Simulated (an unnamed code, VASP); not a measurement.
# Cu2O in VASP and in the unnamed code

The input INCAR:

```
SYSTEM = Cu2O
ALGO = Normal
EDIFF = 1E-6
ENCUT = 600
GGA = PS
GGA_COMPAT = .False.
ISIF = 2
ISMEAR = 0
LASPH = .True.
LCHARG = .False.
LREAL = .False.
LWAVE = .False.
NBANDS = 37
NELM = 120
PREC = Accurate
SIGMA = 0.02
```

File KPOINTS:

```
k-points
0
Gamma
  8 8 8
  0 0 0
```

Contents of POSCAR:

```
Cu2O
1.0
    4.1816697610      0.0000000000      0.0000000000
    0.0000000000      4.1816697610      0.0000000000
    0.0000000000      0.0000000000      4.1816697610
Cu O
4 2
Direct
    0.2500000000      0.2500000000      0.2500000000
    0.2500000000      0.7500000000      0.7500000000
    0.7500000000      0.7500000000      0.2500000000
    0.7500000000      0.2500000000      0.7500000000
    0.0000000000      0.0000000000      0.0000000000
    0.5000000000      0.5000000000      0.5000000000
```

Input for the unnamed code:

```yaml
crystal:
  lattice:
    - [4.181669761, 0.0, 0.0]
    - [0.0, 4.181669761, 0.0]
    - [0.0, 0.0, 4.181669761]
  atoms:
    - { symbol: Cu, position: [0.25, 0.25, 0.25] }
    - { symbol: Cu, position: [0.25, 0.75, 0.75] }
    - { symbol: Cu, position: [0.75, 0.75, 0.25] }
    - { symbol: Cu, position: [0.75, 0.25, 0.75] }
    - { symbol: O, position: [0.0, 0.0, 0.0] }
    - { symbol: O, position: [0.5, 0.5, 0.5] }
basis:
  ecutwfc: 420
kpoints:
  mp_grid: { grid: [8, 8, 8] }
  band_path: { path: [VBM, CBM], npoints: 2 }
hamiltonian:
  xc: pbesol
scf:
  occupations: { method: gaussian, width: 0.02 }
output:
  forces: true
  stress: true
  eigenvalues: true
checkpoint:
  read: start.run
  write: ck
  compress: false
  write_wavefunctions: false
  write_every: 100000
```

Alike in both runs: task single point; functional PBEsol; k mesh 8 × 8 × 8; occupations gaussian, width 0.02 eV; no spin polarisation.

|  | VASP | unnamed code |
| --- | --- | --- |
| version | VASP 6.6.1 | unnamed code |
| potentials or method | VASP PAW PBE potentials, release 64 (Cu, O), cutoff 600 eV | scalar-relativistic, plane waves, PAW |
| valence electrons in the cell | 56 | 88 |

|  | VASP | unnamed code | unnamed code less VASP |
| --- | --- | --- | --- |
| gap on the k mesh at the Fermi level (eV) | 0.64 | 0.63 | -0.007 |
| least direct gap on the mesh (eV) | 0.64 | 0.63 | -0.007 |
| pressure (GPa) | 5.0 | 4.1 | -0.88 |

VASP's potentials were made for PBE, not for PBEsol. VASP's potentials hold 56 valence electrons a cell and the unnamed code's 88, so a difference there can come from the potentials and not from the codes.

How long it took:

|  | VASP | unnamed code |
| --- | --- | --- |
| wall time | not given | 11 s |
| run on | 1 core | 1 thread |
| processor | Intel Xeon 8259CL | Arm Neoverse V2 |
| launch command | `mpirun -np 1 vasp_std > vasp.out` | `dft run input.yaml --threads 1 --pin off --max-ram 2560MiB --backend cpu --events-out ev --progress --plain --runs-dir out` |

Each time is that of a single run on a host shared with other jobs, which can slow it. A time includes anything else that the run computed. The unnamed code was a development build. These times show the scale of the cost.
